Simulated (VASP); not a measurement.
Here is a VASP 6.6.1 calculation.

The input INCAR:

```
PREC = Accurate
ENCUT = 500
EDIFF = 1E-6
ISMEAR = 0
SIGMA = 0.1
LREAL = False
LASPH = True
NELM = 120
ALGO = Normal
ISIF = 2
LWAVE = False
LCHARG = True
GGA = PE
LELF = True
LVHAR = True
NBANDS = 14
GGA_COMPAT = False
```

The input KPOINTS:

```
regular mesh
0
Gamma
  18 18 18
```

The input POSCAR:

```
Rh
1.0
    0.0000000000      1.8758264167      1.8758264167
    1.8758264167      0.0000000000      1.8758264167
    1.8758264167      1.8758264167      0.0000000000
Rh
1
Direct
    0.0000000000      0.0000000000      0.0000000000
```

Potentials or basis: VASP PAW PBE potentials, release 64 (Rh_pv).

Run with:

```console
$ cat potpaw_PBE.64/Rh_pv/POTCAR > POTCAR
$ mpirun -np 1 vasp_std > vasp.out
```

Task: Estimate the pressure.

Result: 18.8 GPa.

Task: Predict the band gap on the k mesh.

Result: Zero (an odd number of electrons rules out a gap without spin polarisation).

Caveat: the cell stands under pressure.

Time and hardware: the PBE single point behind this needed 14 s of wall time on one MPI rank of AMD EPYC 9R45 (Zen 5). The host was shared with other jobs.
